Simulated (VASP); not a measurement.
# CaF2: single point with LDA

Crystal: CaF2.

```xyz
24
Lattice="0.0000 5.5177 5.5177 5.5177 0.0000 5.5177 5.5177 5.5177 0.0000" Properties=species:S:1:pos:R:3 pbc="T T T"
Ca   -0.2545    0.2150   -0.4546
Ca    2.6043    3.1849   -0.1050
Ca    2.7256    0.2889    2.2666
Ca    5.2545    3.1273    2.0628
Ca   -0.5211    3.1219    2.2017
Ca    2.5574    6.1231    2.2937
Ca    2.2705    3.1022    5.0713
Ca    5.1124    5.6824    5.0012
F     1.1529    1.6311    1.1733
F     3.8343    4.6215    3.5049
F     4.0724    4.4480    0.7070
F     6.8793    6.8612    3.9833
F     3.8663    1.6996    3.6139
F     6.7348    4.9108    6.7919
F     6.2293    3.9016    3.9667
F     9.0929    7.4717    6.4540
F     1.1250    4.1959    3.7407
F     3.9462    7.3862    6.2107
F     4.0389    7.1944    3.7187
F     6.6426    9.9937    6.5591
F     3.7125    4.6146    6.3457
F     6.9197    7.0648    9.5395
F     6.5772    7.2406    6.4576
F     9.2317    9.8843    9.1948
```

```
Program             : VASP 6.6.1
Task                : single point
Functional          : LDA
Potentials or basis : VASP PAW LDA potentials, release 64 (Ca_sv, F)
Cutoff              : 520 eV
k mesh              : 2 × 2 × 2
Occupations         : fermi-dirac, width 0.05 eV
Spin                : no spin polarisation
```

| Property | Result |
| --- | --- |
| Pressure | -2.8 GPa |
| Largest force | 3.400 eV/Å |
| Band gap on the k mesh | 5.58 eV |

Forces on the atoms (eV/Å):
```
Ca   1.219  1.263 -1.020
Ca  -2.699 -0.259 -2.051
Ca  -1.635  1.367  0.872
Ca  -0.050 -0.298  1.837
Ca   1.089 -0.131  0.684
Ca  -0.145 -0.185  1.481
Ca   0.790 -0.861 -0.319
Ca   1.304  0.568 -0.629
F   -0.420  0.614  0.007
F   -0.400 -0.350 -0.271
F   -0.243  0.611  0.998
F   -0.298 -0.376 -0.487
F    0.764 -0.151 -0.155
F   -0.950 -2.109 -1.142
F    0.454  0.719  0.322
F    1.281 -0.204 -0.014
F   -1.515  0.668 -0.338
F    0.448 -1.280  1.294
F    0.275  0.634 -0.748
F    0.182  0.253 -0.216
F    0.771 -0.824 -0.043
F   -0.176 -0.728 -0.218
F   -0.367  0.899  0.406
F    0.321  0.161 -0.250
```

Stress tensor (GPa, compression positive):
```
-2.45 -0.09  0.91
-0.09 -2.03 -1.77
 0.91 -1.77 -3.95
```

Levels at points of the mesh, in eV from the valence-band top:
| k point | band 92 | band 93 | band 94 | band 95 | band 96 | band 97 | band 98 | band 99 | band 100 | band 101 |
| --- | --- | --- | --- | --- | --- | --- | --- | --- | --- | --- |
| (0.00, 0.00, 0.00) | -0.61 | -0.45 | -0.38 | -0.28 | 0.00 | 5.58 | 6.61 | 6.87 | 7.25 | 7.62 |
| (0.50, 0.00, 0.00) | -0.67 | -0.48 | -0.42 | -0.37 | -0.05 | 6.62 | 6.84 | 7.05 | 7.08 | 7.16 |
| (0.00, 0.50, 0.00) | -0.65 | -0.52 | -0.45 | -0.36 | -0.06 | 6.49 | 6.79 | 6.90 | 7.03 | 7.22 |
| (0.00, 0.00, 0.50) | -0.66 | -0.52 | -0.46 | -0.34 | -0.03 | 6.55 | 6.80 | 6.85 | 7.11 | 7.23 |
| (0.50, 0.50, 0.50) | -0.67 | -0.51 | -0.46 | -0.36 | -0.03 | 6.61 | 6.74 | 6.97 | 7.02 | 7.17 |
| (0.50, 0.50, 0.00) | -0.62 | -0.44 | -0.36 | -0.30 | 0.00 | 6.70 | 6.89 | 7.03 | 7.12 | 7.31 |
| (0.00, 0.50, 0.50) | -0.63 | -0.48 | -0.35 | -0.30 | -0.01 | 6.61 | 6.87 | 7.12 | 7.14 | 7.31 |
| (0.50, 0.00, 0.50) | -0.61 | -0.44 | -0.40 | -0.27 | -0.01 | 6.71 | 6.92 | 7.01 | 7.07 | 7.25 |

Wall time 13 min on 1 thread of Intel(R) Xeon(R) Platinum 8488C (Sapphire Rapids) (shared host), peak memory 0.47 GiB.

Caveat: the k points lie up to 0.49 Å⁻¹ apart; forces of over 1 eV/Å act on the atoms, so gaps and moduli don't describe the material at rest.
